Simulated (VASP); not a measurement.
Here is a VASP 6.6.1 calculation.

Contents of INCAR:

```
SYSTEM = Ti
ALGO     = All            ! electronic algorithm
EDIFF    = 1E-7           ! SCF threshold, eV
EDIFFG   = -0.01          ! ionic threshold
ENCUT    = 550            ! plane-wave cutoff, eV
GGA      = PE             ! functional
GGA_COMPAT= .False.      
IBRION   = 2              ! ionic algorithm
ISEARCH  = 1            
ISIF     = 4              ! what is computed and relaxed
ISMEAR   = 0              ! smearing method
KPAR     = 4            
LASPH    = .True.         ! aspherical terms in the spheres
LCHARG   = .False.        ! write CHGCAR
LREAL    = .False.        ! projectors in reciprocal space
LWAVE    = .False.        ! write WAVECAR
NELM     = 300            ! most SCF steps
NELMIN   = 4            
NSW      = 50             ! ionic steps
PREC     = Accurate       ! precision mode
SIGMA    = 0.1            ! smearing width, eV
```

The input KPOINTS:

```
k-points
0
Gamma
  12 12 14
  0 0 0
```

POSCAR

```
Ti
1.0
    4.6717563655      0.0000000000      0.0000000000
   -2.3358781827      4.0458596928      0.0000000000
    0.0000000000      0.0000000000      2.8842916279
Ti
3
Direct
    0.0000000000      0.0000000000      0.0000000000
    0.3333333333      0.6666666667      0.5000000000
    0.6666666667      0.3333333333      0.5000000000
```

Potentials or basis: VASP PAW PBE potentials, release 64 (Ti_sv).

Launch:

```console
$ cat potpaw_PBE.64/Ti_sv/POTCAR > POTCAR
$ mpirun -np 4 vasp_std > vasp.out
```

**Question.** What does it give for the band gap on the k mesh?

**Answer.** Zero (bands 18 and 19 overlap by 0.22 eV).

Final structure:
```xyz
3
Lattice="4.6718 0.0000 0.0000 -2.3359 4.0459 0.0000 0.0000 0.0000 2.8843" Properties=species:S:1:pos:R:3 pbc="T T T"
Ti    0.0000    0.0000    0.0000
Ti    0.0000    2.6972    1.4421
Ti    2.3359    1.3486    1.4421
```

Time and hardware: the PBE cell relaxation behind this (3 atoms in its input) took 65 s of wall time on 4 MPI ranks of Intel Xeon 6975P-C (Granite Rapids). The host was shared, so the time is rough.
